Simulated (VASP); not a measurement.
# Sc7As: single point with PBE

Crystal: Sc7As.

```
Sc As
1.0
     3.37558    0.00000    0.00000
    -1.68779    2.92334    0.00000
     0.00000    0.00000   19.43248
Sc As
7 1
Cartesian
  0.0000 0.0000 7.1441
  1.6878 0.9744 9.7162
  0.0000 0.0000 12.2884
  1.6878 0.9744 14.8374
  0.0000 0.0000 17.4996
  0.0000 0.0000 1.9329
  1.6878 0.9744 4.5951
  0.0000 1.9489 0.0000
```

```
Program             : VASP 6.6.1
Task                : single point
Functional          : PBE
Potentials or basis : VASP PAW PBE potentials, release 64 (Sc_sv, As)
Cutoff              : 520 eV
k mesh              : 6 × 6 × 1
Occupations         : gaussian, width 0.2 eV
Spin                : no spin polarisation
```

The pressure is 0.0 GPa. The largest force is 0.029 eV/Å and the band gap on the k mesh is zero (bands 41 and 42 overlap by 1.00 eV).

Forces on the atoms (eV/Å):
```
Sc   0.000  0.000  0.005
Sc   0.000  0.000  0.000
Sc   0.000  0.000 -0.005
Sc   0.000  0.000 -0.006
Sc   0.000  0.000  0.029
Sc   0.000  0.000 -0.029
Sc   0.000  0.000  0.006
As   0.000  0.000  0.000
```

Stress tensor (GPa, compression positive):
```
 0.09  0.00  0.00
 0.00  0.09  0.00
 0.00  0.00 -0.11
```

Levels at points of the mesh, in eV from the Fermi level:
```csv
k point,band 39,band 40,band 41,band 42,band 43,band 44
"(0.00, 0.00, 0.00)",0.48,0.64,0.70,1.15,1.28,1.40
"(0.50, 0.00, 0.00)",-0.43,-0.40,-0.37,-0.18,-0.17,0.00
```

It took 75 s on 1 thread of Intel(R) Xeon(R) 6975P-C (Granite Rapids), on a shared host, peak memory 0.34 GiB.
